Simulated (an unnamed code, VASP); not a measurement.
# AlAs in VASP and in the unnamed code

```
Al As
1.0
     0.00000    2.83790    2.83790
     2.83790    0.00000    2.83790
     2.83790    2.83790    0.00000
Al As
1 1
Cartesian
  0.0000 0.0000 0.0000
  1.4190 1.4190 1.4190
```

Alike in both runs: task relaxation of cell and atoms; functional PBEsol; k mesh 8 × 8 × 8; occupations gaussian, width 0.02 eV; no spin polarisation.

|  | VASP | unnamed code |
| --- | --- | --- |
| version | VASP 6.6.1 | unnamed code |
| potentials or method | VASP PAW PBE potentials, release 64 (Al, As) | scalar-relativistic, plane waves, PAW |
| plane-wave cutoff (eV) | 500 | 420 |
| valence electrons in the cell | 8 | 18 |

The unnamed code gave:

* gap on the k mesh at the Fermi level, each at its own relaxed structure (eV): 1.34
* relaxed volume (Å³/atom): 22.84
* relaxed length of the cell vector where the two differ most in proportion (Å): 4.013

Q: What did VASP give for the same quantities?

A: gap on the k mesh at the Fermi level, each at its own relaxed structure (eV): 1.34; relaxed volume (Å³/atom): 22.93; relaxed length of the cell vector where the two differ most in proportion (Å): 4.018.

VASP's potentials were made for PBE, not for PBEsol. VASP's potentials hold 8 valence electrons a cell and the unnamed code's 18, so a difference there can come from the potentials and not from the codes.

Cost of the runs:

- unnamed code: 20 s of wall time on 4 threads of an Intel Xeon at 2.5 GHz (Skylake/Cascade Lake), started by `dft run input.yaml --threads 4 --pin off --max-ram 8192MiB --backend cpu --events-out ev --progress --plain --runs-dir out`.

Each time is that of a single run on a shared host, so it is rough. The unnamed code's time covers its whole relaxation, of 3 steps. The unnamed code was a development build.
